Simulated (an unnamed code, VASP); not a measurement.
**One calculation of Cs3N, two programs**

```
Cs N
1.0
     6.06870    0.00000    0.00000
     0.00000    6.06870    0.00000
     0.00000    0.00000    6.06870
Cs N
3 1
Direct
  0.00000 0.50000 0.50000
  0.50000 0.00000 0.50000
  0.50000 0.50000 0.00000
  0.50000 0.50000 0.50000
```

Alike in both runs: functional PBE; k mesh 3 × 3 × 3; occupations gaussian, width 0.15 eV; no spin polarisation.

The unnamed code relaxed the structure, and its values are those at the end. VASP's run is a single point on that final structure, the one shown.

|  | VASP | unnamed code |
| --- | --- | --- |
| version | VASP 6.6.1 | unnamed code |
| potentials or method | VASP PAW PBE potentials, release 64 (Cs_sv, N) | scalar-relativistic, plane waves, PAW |
| plane-wave cutoff (eV) | 600 | 420 |
| valence electrons in the cell | 32 | 32 |

```csv
,VASP,unnamed code,unnamed code less VASP
gap on the k mesh at the Fermi level (eV),none,none,-
pressure (GPa),0.5,0.4,-0.10
```

A gap of «none» marks a metal or a gap that the smearing closes. With one functional, cell and mesh, what is left measures potentials, basis and numerics.

Spin-orbit coupling is off throughout.

Cost of the runs:

|  | unnamed code | VASP |
| --- | --- | --- |
| wall time | 1.7 s | not given |
| run on | 1 thread | 1 core |
| processor | AMD EPYC 9R45 (Zen 5) | Intel Xeon 8259CL |
| launch command | `dft run input.yaml --threads 1 --pin off --max-ram 2560MiB --backend cpu --events-out ev --progress --plain --runs-dir out` | `mpirun -np 1 vasp_std > vasp.out` |

Each time is that of a single run on a host shared with other jobs, which can slow it. The unnamed code's time covers its whole relaxation, of 3 steps. The unnamed code was a development build. These times show the scale of the cost.
